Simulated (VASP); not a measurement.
Runs of VASP 6.6.1 on BaHfO3. The structure is that of space group Pm-3m (No. 221), or close to it. The cells are those of the table. 

| level | cell | cutoff (eV) | gap on the mesh (eV) | pressure (GPa) |
| --- | --- | --- | --- | --- |
| PBE | a = 4.164 Å, 5 atoms | 600 | 3.60 | 4.4 |
| r2SCAN | a = 4.135 Å, 5 atoms | 660 | 4.18 | 4.7 |
| r2SCAN | a = 4.092 Å, 5 atoms | 660 | (b) | (a) |
| PBE | a = 4.289 Å, 5 atoms | 600 | 3.41 | -8.7 |

Alike in all rows: task single point; potentials or basis VASP PAW PBE potentials, release 64 (Ba_sv, Hf_pv, O); no spin polarisation; k mesh 6 × 6 × 6; smearing gaussian 0.01 eV.

Q: Fill in the values left out.

A: (a) 11.5; (b) 4.24.

Caveats: spin-orbit coupling is left out, which moves the levels of the heavy elements; the cell stands under pressure (at least some runs); the PAW data sets were made with another functional, which shifts forces and pressure a little (at least some runs); the cell stands under tension (at least some runs).

A k mesh can miss the band edges, and the runs leave out spin-orbit coupling on Ba, Hf.

Wall time of the runs with 5 atoms in the input: PBE single point (2 runs), 22 to 95 s each; r2SCAN single point (2 runs), 81 to 88 s each. They ran on one MPI rank of AMD EPYC 7571 or Intel Xeon 8481C. The times give a sense of scale, and aren't a controlled comparison. The hosts were shared with other jobs, which can slow a run.
